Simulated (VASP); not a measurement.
A run of VASP 6.6.1 is set up as follows.

INCAR

```
  PREC = Accurate
  ENCUT = 520
  EDIFF = 1E-6
  ISMEAR = -1
  SIGMA = 0.01
  LREAL = F
  LASPH = T
  NELM = 200
  ALGO = Normal
  ISIF = 2
  LWAVE = F
  LCHARG = F
  ISPIN = 2
  MAGMOM = 0 0 0 0 0 0 0 0 0 0 0 0 0.02 0 0.01 0 0.04 0 0.06 0 0.01 0.46 0 0.04 0 0.06 0.05
  LORBIT = 11
  NUPDOWN = 1.0
  GGA = PE
  NBANDS = 88
  GGA_COMPAT = F
```

File KPOINTS:

```
Automatic mesh
0
Gamma
  1 1 1
```

Contents of POSCAR:

```
ZnSi11N15
1.0
    7.6633883300      0.0000000000      0.0000000000
   -3.8316941700      6.6366889800      0.0000000000
    0.0000000000      0.0000000000      5.8522780000
Si N Zn
11 15 1
Direct
    0.2224965525      0.8183086500      0.3655055348
    0.3814854540      0.2236841299      0.1227684331
    0.8102454089      0.5721795931      0.1166658522
    0.1573222474      0.4005271315      0.3730870270
    0.5838384563      0.7554242809      0.3670502324
    0.7703724699      0.1685613117      0.1277820363
    0.2574933152      0.8505055785      0.8349519623
    0.8820769780      0.6898025527      0.6214598828
    0.1638852203      0.4167365697      0.8775991161
    0.5897198712      0.7539010816      0.8831437946
    0.7663645237      0.1334031175      0.6373548898
    0.3272326866      0.6627658782      0.3754474753
    0.6480528660      0.3130765968      0.1284657017
    0.9582353967      0.6694529476      0.3631476495
    0.2928171348      0.9631688360      0.1112864085
    0.6460935911      0.6679113656      0.1279667507
    0.2794378167      0.2672106536      0.3591965385
    0.0186274268      0.3665984661      0.1253255570
    0.7195051776      0.0197128418      0.3694363118
    0.3374534444      0.6766241440      0.8569681755
    0.9658601422      0.6712984462      0.8733489762
    0.5313369521      1.1071798034      0.6824079444
    0.6677691697      0.7000870485      0.6216351991
    0.3140865021      0.3146049192      0.8948578656
    0.0135575936      0.3323360499      0.6272940212
    0.7516478340      0.0158074305      0.8988486193
    0.4061842578      0.2554237520      0.6249494641
```

Potentials or basis: VASP PAW PBE potentials, release 64 (Si, N, Zn).

Command:

```sh
$ cat potpaw_PBE.64/Si/POTCAR potpaw_PBE.64/N/POTCAR potpaw_PBE.64/Zn/POTCAR > POTCAR
$ mpirun -np 1 vasp_gam > vasp.out
```

Question: Estimate the largest force.

Answer: 0.094 eV/Å.

Question: What does it give for the pressure?

Answer: 4.0 GPa.

Forces in eV/Å, atoms in the order of the input:
```
Si  -0.008 -0.001 -0.001
Si  -0.011 -0.017  0.001
Si   0.001  0.027  0.008
Si  -0.005  0.008 -0.003
Si   0.009 -0.005  0.007
Si   0.014 -0.008  0.009
Si  -0.001  0.010 -0.001
Si  -0.030 -0.020 -0.007
Si   0.000  0.010  0.001
Si   0.008 -0.011 -0.008
Si   0.019  0.004 -0.010
N    0.012 -0.014  0.005
N   -0.009 -0.013 -0.005
N   -0.005  0.000  0.001
N   -0.005  0.032 -0.002
N    0.013  0.013 -0.002
N   -0.030  0.003 -0.079
N    0.009 -0.009  0.000
N   -0.004  0.004  0.004
N    0.011 -0.019 -0.005
N   -0.009 -0.004 -0.001
N    0.074 -0.055  0.017
N   -0.002  0.011  0.007
N   -0.030  0.009  0.068
N   -0.002 -0.007 -0.004
N   -0.019  0.003  0.001
Zn  -0.002  0.050 -0.002
```

Caveat: the k points lie up to 1.07 Å⁻¹ apart, too coarse for converged energies, forces and pressures; the total moment is fixed, so each spin has its own Fermi level and the state may be an excited one.

Timing: the PBE single point behind this (27 atoms in its input) took 2.8 min (wall time) on one MPI rank of Intel Xeon 8481C. The host was shared with other jobs.
